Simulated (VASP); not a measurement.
# C (Pccn) in VASP: relaxation of cell and atoms with PBE

Aim: the relaxation of cell and atoms of C with PBE.

Everything below comes from runs of VASP 6.6.1. Logs are shortened: lines on timing, memory, paths and dates and some standing lists are left out, and cuts for length are marked.

## Step 1: The cell of the first run

It takes space group Pccn (No. 56, orthorhombic). Conventional cell: a = 2.313 Å, b = 3.972 Å, c = 4.187 Å, α = 90.00°, β = 90.00°, γ = 90.00°. C (site symmetry 1) has 4 C at 1.47 to 1.57 Å within 2.0 Å.

The cell was generated, and may not be a known phase.

## Step 2: Relaxation of cell and atoms, PBE

INCAR reads:

```
SYSTEM = C
  ALGO = Normal
  EDIFF = 1E-7
  EDIFFG = -0.04
  ENCUT = 1300
  GGA = PE
  GGA_COMPAT = .FALSE.
  IBRION = 2
  ISIF = 3
  ISMEAR = 0
  LASPH = .TRUE.
  LCHARG = .FALSE.
  LREAL = .FALSE.
  LWAVE = .FALSE.
  NELM = 120
  NELMIN = 4
  NSW = 90
  PREC = Accurate
  SIGMA = 0.1
```

KPOINTS reads:

```
k-points
0
G
  8 4 4
  0 0 0
```

POSCAR reads:

```
C
1.0
    2.3126410300      0.0000000000      0.0000000000
    0.0000000000      3.9722064200      0.0000000000
    0.0000000000      0.0000000000      4.1872012300
C
8
Direct
    0.1439704100      0.5629558500      0.1590805600
    0.1439704100      0.9370441500      0.6590805600
    0.6439704100      0.0629558500      0.8409194400
    0.3560295900      0.9370441500      0.1590805600
    0.8560295900      0.0629558500      0.3409194400
    0.8560295900      0.4370441500      0.8409194400
    0.6439704100      0.4370441500      0.3409194400
    0.3560295900      0.5629558500      0.6590805600
```

Potentials or basis: VASP PAW PBE potentials, release 64 (C_h).

Command:

```console
$ cat potpaw_PBE.64/C_h/POTCAR > POTCAR
$ mpirun -np 1 vasp_std > vasp.out
```

OUTCAR:

```text
SYSTEM = C
   EDIFF = 1E-7
   EDIFFG = -0.04
   ENCUT = 1300
   GGA = PE
   IBRION = 2
   ISIF = 3
   ISMEAR = 0
   LASPH = .TRUE.
   LREAL = .FALSE.
   NELM = 120
   NELMIN = 4
   NSW = 90
   PREC = Accurate

 ion  position               nearest neighbor table
   1  0.144  0.563  0.159-   7 1.47   7 1.47
   2  0.144  0.937  0.659-   3 1.47   3 1.47
   3  0.644  0.063  0.841-   2 1.47   2 1.47
   4  0.356  0.937  0.159-   5 1.47   5 1.47
   5  0.856  0.063  0.341-   4 1.47   4 1.47
   6  0.856  0.437  0.841-   8 1.47   8 1.47
   7  0.644  0.437  0.341-   1 1.47   1 1.47
   8  0.356  0.563  0.659-   6 1.47   6 1.47

  LATTYP: Found a simple orthorhombic cell.
 ALAT       =     2.3126410300
 B/A-ratio  =     1.7176061345
 C/A-ratio  =     1.8105711936

  Lattice vectors:

 A1 = (   2.3126410300,   0.0000000000,   0.0000000000)
 A2 = (   0.0000000000,   3.9722064200,   0.0000000000)
 A3 = (   0.0000000000,   0.0000000000,   4.1872012300)

Analysis of symmetry for initial positions (statically):
=====================================================================
 Subroutine PRICEL returns:
 Original cell was already a primitive cell.

 Routine SETGRP: Setting up the symmetry group for a
 simple orthorhombic supercell.

 Subroutine GETGRP returns: Found  8 space group operations
 (whereof  2 operations were pure point group operations)
 out of a pool of  8 trial point group operations.

The static configuration has the point symmetry S_2 .
 The point group associated with its full space group is D_2h.

Analysis of symmetry for dynamics (positions and initial velocities):
=====================================================================
 Subroutine PRICEL returns:
 Original cell was already a primitive cell.

 Routine SETGRP: Setting up the symmetry group for a
 simple orthorhombic supercell.

 Subroutine GETGRP returns: Found  8 space group operations
 (whereof  2 operations were pure point group operations)
 out of a pool of  8 trial point group operations.

The dynamic configuration has the point symmetry S_2 .
 The point group associated with its full space group is D_2h.

 Subroutine INISYM returns: Found  8 space group operations
 (whereof  2 operations are pure point group operations),
 and found     1 'primitive' translations

----------------------------------------------------------------------------------------

                                     Primitive cell

[... 118 lines left out ...]
   EFERMI_NEDOS =   21; number of points for ismear=-14 and -15
   IALGO  =     38    algorithm
   IMIX   =      4    mixing-type and parameters
     AMIX     =   0.40;   BMIX     =  1.00
     AMIX_MAG =   1.60;   BMIX_MAG =  1.00
  volume/ion in A,a.u.               =       4.81        32.45
  Fermi-wavevector in a.u.,A,eV,Ry     =   1.539703  2.909616 32.255119  2.370684
  Thomas-Fermi vector in A             =   2.645893
   LORBIT       =      0    0 simple, 1 ext, 2 COOP (PROOUT), +10 PAW based schemes
   GGA     = PE    functional components
   LHFCALC =     F    Hartree Fock is set to
   AEXX    =    0.0000 exact exchange contribution
   IVDW    =     0    specifies the selected vdW correction
   LEPSILON=     F    determine dielectric tensor
   LRPA    =     F    only Hartree local field effects (RPA)
 conjugate gradient relaxation of ions
 non-spin polarized calculation
 Gauss-broadening in eV      SIGMA  =   0.10
  energy-cutoff  :     1300.00
  volume of cell :       38.46
 maximum number of plane-waves:      4120
 NGX is ok and might be reduce to    28

--------------------------------------- Ionic step        1  -------------------------------------------

 number of electron      32.0000000 magnetization

 Free energy of the ion-electron system (eV)
  ---------------------------------------------------
  ext. energy  EPLUGINS =         0.00000000
  ---------------------------------------------------
  free energy    TOTEN  =       -61.40244254 eV

  energy without entropy =      -61.40244254  energy(sigma->0) =      -61.40244254

------------------------ aborting loop because EDIFF is reached ----------------------------------------

  FORCE on cell =-STRESS in cart. coord.  units (eV):
  Direction    XX          YY          ZZ          XY          YZ          ZX
  --------------------------------------------------------------------------------------
  -------------------------------------------------------------------------------------
  Total       23.8360657     15.0118414     27.1121445      0.0000000      0.0000000      0.0000000
  in kB      992.8446231    625.2888456   1129.3032665      0.0000000      0.0000000      0.0000000
  external PRESSURE =     915.8122451 kB  Pullay stress =       0.0000000 kB
[... 107 lines left out ...]
  FREE ENERGIE OF THE ION-ELECTRON SYSTEM (eV)
  ---------------------------------------------------
  free  energy   TOTEN  =       -63.3628453813 eV

  energy  without entropy=      -63.3628453813  energy(sigma->0) =      -63.36284538

 E-fermi :  10.1943     XC(G=0): -13.0193

 val. band max:       10.1649063426   @ k =   0.2500   0.0000   0.2500
 cond. band min:      10.1955601440   @ k =   0.2500   0.0000   0.0000
 fundamental gap:      0.0306538014
 Fermi energy:        10.1943405259

 k-point     1 :       0.0000    0.0000    0.0000
  band No.  band energies     occupation
      1     -11.0497      2.00000
      2      -7.6226      2.00000
      3      -6.3802      2.00000
      4      -3.9650      2.00000
      5      -3.3526      2.00000
      6      -1.4965      2.00000
[... 565 lines left out ...]
     20      14.7034      0.00000
     21      15.5262      0.00000

 [... further k-points ...]

[... ionic steps 4 to 34 ...]

--------------------------------------- Ionic step       35  -------------------------------------------

 number of electron      32.0000002 magnetization

------------------------ aborting loop because EDIFF is reached ----------------------------------------
[... 79 lines left out ...]
--------------------------------------- Ionic step       37  -------------------------------------------

 number of electron      32.0000002 magnetization

 Free energy of the ion-electron system (eV)
  ---------------------------------------------------
  ext. energy  EPLUGINS =         0.00000000
  ---------------------------------------------------
  free energy    TOTEN  =       -73.29831985 eV

  energy without entropy =      -73.29561015  energy(sigma->0) =      -73.29696500

 E-fermi :   6.1332     XC(G=0): -10.9177

 val. band max:        6.1304124268   @ k =   0.3750   0.0000   0.0000
 cond. band min:       6.1759141423   @ k =   0.3750   0.2500   0.0000
 fundamental gap:      0.0455017154
 Fermi energy:         6.1331602063

 k-point     1 :       0.0000    0.0000    0.0000
  band No.  band energies     occupation
      1     -13.5698      2.00000
      2     -13.0530      2.00000
      3      -8.2454      2.00000
      4      -7.8425      2.00000
      5      -7.1747      2.00000
      6      -6.8672      2.00000
[... 602 lines left out ...]
  FREE ENERGIE OF THE ION-ELECTRON SYSTEM (eV)
  ---------------------------------------------------
  free  energy   TOTEN  =       -73.2983198503 eV

  energy  without entropy=      -73.2956101483  energy(sigma->0) =      -73.29696500

 reached required accuracy - stopping structural energy minimisation
```

OSZICAR:

```text
N       E                     dE             d eps       ncg     rms          rms(c)
DAV:   1     0.202183831086E+03    0.20218E+03   -0.31483E+04  1890   0.317E+03
[... 344 lines left out ...]
       N       E                     dE             d eps       ncg     rms          rms(c)
DAV:   1    -0.732984996273E+02   -0.56879E-03   -0.80322E-02  1890   0.282E+00    0.685E-02
DAV:   2    -0.732983919735E+02    0.10765E-03   -0.81454E-04  2457   0.208E-01    0.390E-02
DAV:   3    -0.732983201657E+02    0.71808E-04   -0.22007E-04  2190   0.850E-02    0.636E-03
DAV:   4    -0.732983201228E+02    0.42957E-07   -0.64815E-06  2195   0.165E-02    0.349E-03
DAV:   5    -0.732983198222E+02    0.30057E-06   -0.52505E-07  2261   0.561E-03    0.392E-04
DAV:   6    -0.732983198503E+02   -0.28067E-07   -0.13269E-08  1340   0.877E-04
  37 F= -.73298320E+02 E0= -.73296965E+02  d E =-.389015E-03
```

Wall time 28 min (1 thread of AMD EPYC 9R14 (Zen 4), shared host); peak memory 0.27 GiB.

Results:

```
Free energy                           : -73.2983 eV
Relaxed volume                        : 8.19 Å³/atom
Relaxed cell                          : a = 2.466 Å, b = 6.235 Å, c = 4.265 Å, α = 90.00°, β = 90.00°, γ = 90.00°
Space group after relaxing (to 0.1 Å) : Fmmm (No. 69)
Energy gained by relaxing             : 1487.0 meV/atom
Ionic steps                           : 37
Pressure after relaxing               : 0.2 GPa
Largest force after relaxing          : 0.007 eV/Å
Band gap on the k mesh                : zero (bands 16 and 17 overlap by 0.21 eV)
```

Forces on the atoms (eV/Å):
```
C    0.000 -0.006 -0.004
C    0.000  0.006 -0.004
C    0.000 -0.006  0.004
C    0.000  0.006 -0.004
C    0.000 -0.006  0.004
C    0.000  0.006  0.004
C    0.000  0.006  0.004
C    0.000 -0.006 -0.004
```

The path:
```tsv
step	energy change (eV)	largest force (eV/Å)	pressure (GPa)	volume (Å³)
1	0.0000	1.3329	91.58	38.46
2	0.5159	1.3325	-56.33	55.82
3	-1.9604	0.8583	-3.75	45.66
4	-1.9652	0.8466	-0.77	45.32
5	-2.0764	0.4923	1.56	45.93
6	-2.0932	0.2418	0.44	45.77
7	-2.1129	0.2232	-0.61	45.92
8	-2.1135	0.2561	-0.78	45.95
9	-2.1297	0.1492	-0.22	45.91
10	-2.1358	0.1347	0.76	45.87
11	-2.1420	0.0384	1.42	46.01
12	-2.1428	0.0756	1.68	46.05
13	-2.1447	0.1578	2.21	46.14
14	-2.1476	0.1781	2.11	46.22
15	-2.1647	0.3143	1.90	46.44
16	-2.2431	0.7655	1.61	46.87
17	-2.5234	1.2825	1.55	47.75
18	-3.7398	2.9418	2.73	49.51
19	-7.6892	2.9484	1.98	53.05
20	-8.3174	4.2286	-8.02	60.21
21	-9.7631	2.1489	-2.62	56.92
22	-9.7539	2.2476	-2.94	57.14
23	-10.3916	1.5001	-0.95	57.00
24	-11.0560	1.4451	9.80	56.63
25	-11.2585	0.7841	10.64	57.18
26	-11.4849	0.9735	13.54	58.57
27	-11.6718	0.5399	7.65	60.48
28	-11.8042	0.5029	-1.29	63.90
29	-11.8716	0.2920	-0.50	64.61
30	-11.8783	0.3893	-0.05	64.93
31	-11.8897	0.1499	0.94	65.20
32	-11.8898	0.1187	0.84	65.17
33	-11.8941	0.0828	0.33	65.36
34	-11.8949	0.0671	-0.02	65.48
35	-11.8955	0.0635	0.11	65.52
36	-11.8955	0.0648	0.11	65.52
37	-11.8959	0.0067	0.18	65.56
```

Final structure:
```cif
data_structure
_symmetry_space_group_name_H-M 'P 1'
_symmetry_Int_Tables_number 1
_cell_length_a 2.4656
_cell_length_b 6.2348
_cell_length_c 4.2647
_cell_angle_alpha 90.000
_cell_angle_beta 90.000
_cell_angle_gamma 90.000
_cell_volume 65.56
loop_
_atom_site_label
_atom_site_type_symbol
_atom_site_fract_x
_atom_site_fract_y
_atom_site_fract_z
_atom_site_occupancy
C1 C 0.00001 0.50003 0.16675 1
C2 C 0.00001 0.99997 0.66675 1
C3 C 0.50001 0.00003 0.83325 1
C4 C 0.49999 0.99997 0.16675 1
C5 C 0.99999 0.00003 0.33325 1
C6 C 0.99999 0.49997 0.83325 1
C7 C 0.50001 0.49997 0.33325 1
C8 C 0.49999 0.50003 0.66675 1
```

Levels at points of the mesh, in eV from the Fermi level:
```
           k point  band 14  band 15  band 16  band 17  band 18  band 19
(0.00, 0.00, 0.00)    -2.91    -2.91    -1.09     0.80     2.89     5.08
(0.50, 0.00, 0.00)    -3.61    -1.59    -1.59     2.07     2.07     3.89
(0.00, 0.50, 0.00)    -2.93    -2.27    -2.27     1.75     1.75     7.45
(0.50, 0.50, 0.00)    -2.66    -2.66    -2.66     2.91     2.91     2.91
(0.00, 0.00, 0.50)    -4.92    -4.34    -4.34     6.81     6.81     6.95
(0.50, 0.00, 0.50)    -2.49    -2.49    -2.49     2.17     2.17     2.17
(0.00, 0.50, 0.50)    -4.97    -4.97    -4.97     7.28     7.28     7.28
(0.50, 0.50, 0.50)    -2.27    -2.27    -2.27     1.73     1.73     1.73
```

Caveat: the k points lie up to 0.37 Å⁻¹ apart in the final cell; the volume moved by over 15 % at a fixed basis, so the end points are rough; this functional lacks dispersion, which binds layers or chains, so the pressure and a relaxed spacing across them are unreliable.

The gap in the log of VASP goes by the Fermi energy; the results here count the filled bands.